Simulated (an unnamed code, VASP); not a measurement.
# One calculation of AlB5As6, two programs

```xyz
12
Lattice="3.4868 0.0000 0.0000 -1.7434 3.0196 0.0000 0.0000 0.0000 17.4499" Properties=species:S:1:pos:R:3 pbc="T T T"
Al    0.0000    0.0000    8.7627
B     0.0000    0.0000    0.0110
B     0.0000    2.0131   14.6991
B     1.7434    1.0065   11.9375
B     0.0000    2.0131    5.5285
B     1.7434    1.0065    2.7739
As    0.0000    2.0131   16.7843
As    1.7434    1.0065   14.0229
As    0.0000    0.0000   11.2510
As    0.0000    2.0131    7.6097
As    1.7434    1.0065    4.8600
As    0.0000    0.0000    2.0962
```

Alike in both runs: functional PBE; k mesh 12 × 12 × 4; occupations gaussian, width 0.1 eV; no spin polarisation.

The unnamed code relaxed the structure, and its values are those at the end. VASP's run is a single point on that final structure, the one shown.

|  | VASP | unnamed code |
| --- | --- | --- |
| version | VASP 6.6.1 | unnamed code |
| potentials or method | VASP PAW PBE potentials, release 64 (Al, B, As) | scalar-relativistic, plane waves, PAW |
| plane-wave cutoff (eV) | 520 | 420 |
| valence electrons in the cell | 48 | 108 |

|  | VASP | unnamed code | unnamed code less VASP |
| --- | --- | --- | --- |
| gap on the k mesh at the Fermi level (eV) | none | none | - |
| pressure (GPa) | 0.4 | 0.0 | -0.45 |
| rms of the force components (eV/Å) | 0.009 | 0.001 | -0.0076 |

A gap of «none» marks a metal or a gap that the smearing closes. The functional is the same, so the differences come from potentials, cutoffs and numerics. VASP's potentials hold 48 valence electrons a cell and the unnamed code's 108, so a difference there can come from the potentials and not from the codes.

Time and hardware:

|  | unnamed code | VASP |
| --- | --- | --- |
| wall time | 5.6 min | not given |
| run on | 1 thread | 1 core |
| processor | AMD EPYC (Zen 3) | Intel Xeon 6975P-C (Granite Rapids) |
| launch command | `dft run input.yaml --threads 1 --pin off --max-ram 2560MiB --backend cpu --events-out ev --progress --plain --runs-dir out` | `mpirun -np 1 vasp_std > vasp.out` |

Each time is that of a single run on a shared host, so it is rough. The unnamed code's time covers its whole relaxation, of 2 steps. The unnamed code was a development build. These times show the scale of the cost.
